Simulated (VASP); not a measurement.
# Mg (Im-3m) in VASP: further runs

Runs on Mg. Level: PBEsol. Tasks: relaxation of cell and atoms.

Program: VASP 6.6.1. These are calculated values, not measurements. Logs are shortened: lines on timing, memory, paths and dates and some standing lists are left out, and cuts for length are marked.

## Step 1: The cell of the first run

It takes space group Im-3m (No. 229, cubic). The conventional cell has a = 3.309 Å, b = 3.309 Å, c = 3.309 Å, α = 90.00°, β = 90.00°, γ = 90.00°. Mg (site symmetry m-3m) has 14 Mg at 2.87 to 3.31 Å within 3.8 Å.

This isn't the form of Mg at room conditions, which is hcp.

## Step 2: Relaxation of cell and atoms, PBEsol, target pressure 1e-06 GPa, at which the enthalpy is minimised

INCAR reads:

```
ALGO = Normal
EDIFF = 1E-7
EDIFFG = -0.004
ENCUT = 600
GGA = PS
GGA_COMPAT = F
IBRION = 2
ISIF = 3
ISMEAR = 0
LASPH = T
LCHARG = F
LREAL = F
LWAVE = F
NELM = 120
NELMIN = 4
NSW = 70
PREC = Accurate
PSTRESS = 9.999999999999999e-06
SIGMA = 0.1
```

KPOINTS reads:

```
k-points
0
Gamma
  20 20 20
```

POSCAR reads:

```
Mg
1.0
   -1.6546104150      1.6546104150      1.6546104150
    1.6546104150     -1.6546104150      1.6546104150
    1.6546104150      1.6546104150     -1.6546104150
Mg
1
Direct
    0.0000000000      0.0000000000      0.0000000000
```

Potentials or basis: VASP PAW PBE potentials, release 64 (Mg).

Launch:

```bash
$ cat potpaw_PBE.64/Mg/POTCAR > POTCAR
$ mpirun -np 1 vasp_std > vasp.out
```

OUTCAR:

```text
EDIFF = 1E-7
   EDIFFG = -0.004
   ENCUT = 600
   GGA = PS
   IBRION = 2
   ISIF = 3
   ISMEAR = 0
   LASPH = T
   LREAL = F
   NELM = 120
   NELMIN = 4
   NSW = 70
   PREC = Accurate
   PSTRESS = 9.999999999999999e-06

 ion  position               nearest neighbor table
   1  0.000  0.000  0.000-

  LATTYP: Found a body centered cubic cell.
 ALAT       =     3.3092208300

  Lattice vectors:

 A1 = (  -1.6546104150,   1.6546104150,   1.6546104150)
 A2 = (   1.6546104150,  -1.6546104150,   1.6546104150)
 A3 = (   1.6546104150,   1.6546104150,  -1.6546104150)

Analysis of symmetry for initial positions (statically):
=====================================================================
 Subroutine PRICEL returns:
 Original cell was already a primitive cell.

 Routine SETGRP: Setting up the symmetry group for a
 body centered cubic supercell.

 Subroutine GETGRP returns: Found 48 space group operations
 (whereof 48 operations were pure point group operations)
 out of a pool of 48 trial point group operations.

The static configuration has the point symmetry O_h .

Analysis of symmetry for dynamics (positions and initial velocities):
=====================================================================
 Subroutine PRICEL returns:
 Original cell was already a primitive cell.

 Routine SETGRP: Setting up the symmetry group for a
 body centered cubic supercell.

 Subroutine GETGRP returns: Found 48 space group operations
 (whereof 48 operations were pure point group operations)
 out of a pool of 48 trial point group operations.

The dynamic configuration has the point symmetry O_h .

 Subroutine INISYM returns: Found 48 space group operations
 (whereof 48 operations are pure point group operations),
 and found     1 'primitive' translations

----------------------------------------------------------------------------------------

                                     Primitive cell

  volume of cell :      18.1195

  direct lattice vectors                    reciprocal lattice vectors
    -1.654610415  1.654610415  1.654610415     0.000000000  0.302185938  0.302185938
     1.654610415 -1.654610415  1.654610415     0.302185938  0.000000000  0.302185938
     1.654610415  1.654610415 -1.654610415     0.302185938  0.302185938  0.000000000

  length of vectors
     2.865869306  2.865869306  2.865869306     0.427355452  0.427355452  0.427355452

  position of ions in fractional coordinates (direct lattice)
     0.000000000  0.000000000  0.000000000

  ion indices of the primitive-cell ions
   primitive index   ion index
                 1           1

----------------------------------------------------------------------------------------

 KPOINTS: k-points

Automatic generation of k-mesh.
 Grid dimensions read from file:
 generate k-points for:   20   20   20

 Generating k-lattice:

  Cartesian coordinates                     Fractional coordinates (reciprocal lattice)
     0.000000000  0.015109297  0.015109297     0.050000000  0.000000000  0.000000000
     0.015109297  0.000000000  0.015109297     0.000000000  0.050000000  0.000000000
     0.015109297  0.015109297  0.000000000     0.000000000  0.000000000  0.050000000

  Length of vectors
     0.021367773  0.021367773  0.021367773

  Shift w.r.t. Gamma in fractional coordinates (k-lattice)
     0.000000000  0.000000000  0.000000000

 Subroutine IBZKPT returns following result:
 ===========================================

 Found    256 irreducible k-points:

 Following reciprocal coordinates:
            Coordinates               Weight
  0.000000  0.000000  0.000000      1.000000
  0.050000  0.000000  0.000000     12.000000
  0.100000  0.000000  0.000000     12.000000
  0.150000  0.000000  0.000000     12.000000
  0.200000  0.000000  0.000000     12.000000
  0.250000  0.000000  0.000000     12.000000
[... 16 lines left out ...]
  0.200000  0.100000  0.000000     48.000000
  0.250000  0.100000  0.000000     48.000000
 [... further k-points ...]
   k-points           NKPTS =    256   k-points in BZ     NKDIM =    256   number of bands    NBANDS=      5
   number of dos      NEDOS =    301   number of ions     NIONS =      1
   total plane-waves  NPLWV =  13824
   dimension x,y,z NGX =    24 NGY =   24 NGZ =   24
   dimension x,y,z NGXF=    48 NGYF=   48 NGZF=   48
   ions per type =               1
   NGX,Y,Z   is equivalent  to a cutoff of  13.92, 13.92, 13.92 a.u.
   NGXF,Y,Z  is equivalent  to a cutoff of  27.84, 27.84, 27.84 a.u.
 SYSTEM =  unknown system
   PREC   = accura    normal or accurate (medium, high low for compatibility)
   ISTART =      0    job   : 0-new  1-cont  2-samecut
   ICHARG =      2    charge: 1-file 2-atom 10-const
   ISPIN  =      1    spin polarized calculation?
   LNONCOLLINEAR =      F non collinear calculations
   LSORBIT =      F    spin-orbit coupling
   LASPH  =      T    aspherical Exc in radial PAW
   ENCUT  =  600.0 eV  44.10 Ry    6.64 a.u.   5.72  5.72  5.72*2*pi/ulx,y,z
   NELM   =    120;   NELMIN=  4; NELMDL= -5     # of ELM steps
   EDIFF  = 0.1E-06   stopping-criterion for ELM
   LREAL  =      F    real-space projection
   EDIFFG = -.4E-02   stopping-criterion for IOM
   NSW    =     70    number of steps for IOM
   IBRION =      2    ionic relax: 0-MD 1-quasi-New 2-CG
   NFREE  =      1    steps in history (QN), initial steepest desc. (CG)
   ISIF   =      3    stress and relaxation
   ISYM   =      2    0-nonsym 1-usesym 2-fastsym
   POTIM  = 0.5000    time-step for ionic-motion
   TEBEG  =    0.0;   TEEND  =   0.0 temperature during run
   PSTRESS=    0.0 pullay stress
   NELECT =       2.0000    total number of electrons
   NUPDOWN=      -1.0000    fix difference up-down
   EMIN   =  10.00;   EMAX   =-10.00  energy-range for DOS
   EFERMI =   0.00;   METHOD = LEGACY
   ISMEAR =     0;   SIGMA  =   0.10  broadening in eV -4-tet -1-fermi 0-gaus
   EFERMI_NEDOS =   21; number of points for ismear=-14 and -15
   IALGO  =     38    algorithm
   IMIX   =      4    mixing-type and parameters
     AMIX     =   0.40;   BMIX     =  1.00
     AMIX_MAG =   1.60;   BMIX_MAG =  1.00
  volume/ion in A,a.u.               =      18.12       122.28
  Fermi-wavevector in a.u.,A,eV,Ry     =   0.785300  1.484002  8.390665  0.616697
  Thomas-Fermi vector in A             =   1.889608
   LORBIT       =      0    0 simple, 1 ext, 2 COOP (PROOUT), +10 PAW based schemes
   GGA     = PS    functional components
   LHFCALC =     F    Hartree Fock is set to
   AEXX    =    0.0000 exact exchange contribution
   IVDW    =     0    specifies the selected vdW correction
   LEPSILON=     F    determine dielectric tensor
   LRPA    =     F    only Hartree local field effects (RPA)
 conjugate gradient relaxation of ions
 non-spin polarized calculation
 Gauss-broadening in eV      SIGMA  =   0.10
  energy-cutoff  :      600.00
  volume of cell :       18.12
 maximum number of plane-waves:       620
   NGX = 11   NGY = 11   NGZ = 11

--------------------------------------- Ionic step        1  -------------------------------------------

 number of electron       2.0000000 magnetization

 Free energy of the ion-electron system (eV)
  ---------------------------------------------------
  ext. energy  EPLUGINS =         0.00000000
  ---------------------------------------------------
  free energy    TOTEN  =        -1.56060338 eV

  energy without entropy =       -1.55936264  energy(sigma->0) =       -1.55998301

------------------------ aborting loop because EDIFF is reached ----------------------------------------

  FORCE on cell =-STRESS in cart. coord.  units (eV):
  Direction    XX          YY          ZZ          XY          YZ          ZX
  --------------------------------------------------------------------------------------
  -------------------------------------------------------------------------------------
  Total        1.3740682      1.3740682      1.3740682      0.0000000     -0.0000000     -0.0000000
  in kB      121.4986922    121.4986922    121.4986922      0.0000000     -0.0000000     -0.0000000
  external PRESSURE =     121.4986822 kB  Pullay stress =       0.0000100 kB
[... 90 lines left out ...]
  FREE ENERGIE OF THE ION-ELECTRON SYSTEM (eV)
  ---------------------------------------------------
  free  energy   TOTEN  =        -1.6975055916 eV

  energy  without entropy=       -1.6955681936  energy(sigma->0) =       -1.69653689

  enthalpy is  TOTEN    =        -1.6975054512 eV   P V=        0.0000001404

[... ionic steps 4 to 15 ...]

--------------------------------------- Ionic step       16  -------------------------------------------

 number of electron       2.0000000 magnetization

------------------------ aborting loop because EDIFF is reached ----------------------------------------

  FORCE on cell =-STRESS in cart. coord.  units (eV):
  Direction    XX          YY          ZZ          XY          YZ          ZX
  --------------------------------------------------------------------------------------
  -------------------------------------------------------------------------------------
  Total        0.0048643      0.0048643      0.0048643     -0.0000000      0.0000000     -0.0000000
  in kB        0.3477687      0.3477687      0.3477687     -0.0000000      0.0000000     -0.0000000
  external PRESSURE =       0.3477587 kB  Pullay stress =       0.0000100 kB
[... 59 lines left out ...]
  enthalpy is  TOTEN    =        -1.6975300717 eV   P V=        0.0000001399

--------------------------------------- Ionic step       18  -------------------------------------------

 number of electron       2.0000000 magnetization

 Free energy of the ion-electron system (eV)
  ---------------------------------------------------
  ext. energy  EPLUGINS =         0.00000000
  ---------------------------------------------------
  free energy    TOTEN  =        -1.69753081 eV

  energy without entropy =       -1.69561248  energy(sigma->0) =       -1.69657164

 E-fermi :   2.7748     XC(G=0):  -8.6119

 val. band max:        2.7710296068   @ k =  -0.4000  -0.4000   0.0500
 cond. band min:       2.7766450021   @ k =  -0.4000  -0.4500   0.0500
 fundamental gap:      0.0056153953
 Fermi energy:         2.7748335014

 k-point     1 :       0.0000    0.0000    0.0000
  band No.  band energies     occupation
      1      -4.3119      2.00000
      2      15.8913      0.00000
      3      15.8913      0.00000
      4      15.8913      0.00000
      5      17.9411      0.00000

 k-point     2 :       0.0500    0.0000    0.0000
  band No.  band energies     occupation
      1      -4.2521      2.00000
      2      15.1563      0.00000
      3      15.5677      0.00000
      4      15.5908      0.00000
      5      17.2232      0.00000
[... 169 lines left out ...]
 k-point    24 :       0.2500    0.1000    0.0000
  band No.  band energies     occupation
      1      -2.0076      2.00000
      2       7.0095      0.00000
      3      10.2662      0.00000
      4      12.5785      0.00000
      5      14.9237      0.00000

 [... further k-points ...]
[... 5 lines left out ...]
  --------------------------------------------------------------------------------------
  -------------------------------------------------------------------------------------
  Total        0.0036752      0.0036752      0.0036752     -0.0000000      0.0000000     -0.0000000
  in kB        0.2626952      0.2626952      0.2626952     -0.0000000      0.0000000     -0.0000000
  external PRESSURE =       0.2626852 kB  Pullay stress =       0.0000100 kB
[... 16 lines left out ...]
  FREE ENERGIE OF THE ION-ELECTRON SYSTEM (eV)
  ---------------------------------------------------
  free  energy   TOTEN  =        -1.6975308104 eV

  energy  without entropy=       -1.6956124759  energy(sigma->0) =       -1.69657164

  enthalpy is  TOTEN    =        -1.6975306705 eV   P V=        0.0000001399

 reached required accuracy - stopping structural energy minimisation
```

It used 85 s of CPU time on 1 thread of Intel Xeon 8481C, on a shared host.

Results:

| Quantity | Value |
| --- | --- |
| Free energy | -1.6975 eV |
| Relaxed volume | 22.42 Å³/atom |
| Relaxed cell | a = 3.076 Å, b = 3.076 Å, c = 3.076 Å, α = 109.47°, β = 109.47°, γ = 109.47° |
| Space group after relaxing (to 0.1 Å) | Im-3m (No. 229) |
| Energy change on relaxing (the run minimises the enthalpy) | -136.9 meV/atom |
| Ionic steps | 18 |
| Pressure after relaxing | 0.0 GPa |
| Band gap on the k mesh | zero (bands 1 and 2 overlap by 4.83 eV) |

Step by step:
```
step  energy change (eV)  largest force (eV/Å)  pressure (GPa)  volume (Å³)
   1              0.0000                0.0000           12.15        18.12
   2             -0.1358                0.0000            0.81        21.97
   3             -0.1369                0.0000           -0.11        22.50
   4             -0.1369                0.0000            0.04        22.41
   5             -0.1369                0.0000            0.04        22.41
   6             -0.1369                0.0000            0.04        22.41
   7             -0.1369                0.0000            0.04        22.41
   8             -0.1369                0.0000            0.04        22.41
   9             -0.1369                0.0000            0.04        22.41
  10             -0.1369                0.0000            0.04        22.41
  11             -0.1369                0.0000            0.04        22.41
  12             -0.1369                0.0000            0.04        22.41
  13             -0.1369                0.0000            0.04        22.41
  14             -0.1369                0.0000            0.04        22.41
  15             -0.1369                0.0000            0.04        22.41
  16             -0.1369                0.0000            0.03        22.41
  17             -0.1369                0.0000            0.03        22.41
  18             -0.1369                0.0000            0.03        22.42
```

Final structure:
```
Mg
1.0
    -1.77621    1.77621    1.77621
     1.77621   -1.77621    1.77621
     1.77621    1.77621   -1.77621
Mg
1
Direct
  0.00000 0.00000 0.00000
```

Levels at points of the mesh, in eV from the Fermi level:
```
           k point  band 1  band 2  band 3  band 4  band 5
(0.00, 0.00, 0.00)   -7.09   13.12   13.12   13.12   15.17
(0.50, 0.00, 0.00)   -1.56   -0.95    8.66    9.46   10.31
(0.50, 0.50, 0.50)    3.88    3.88    3.88    3.97    3.97
```

Caveat: the cell is relaxed towards a set pressure, so the run minimises the enthalpy, not the energy; the volume moved by over 15 % at a fixed basis, so the end points are rough; the PAW data sets were made with another functional, which shifts forces and pressure a little.

(Part 1 of 2 ends here.)

The gap in the log of VASP goes by the Fermi energy; the results here count the filled bands.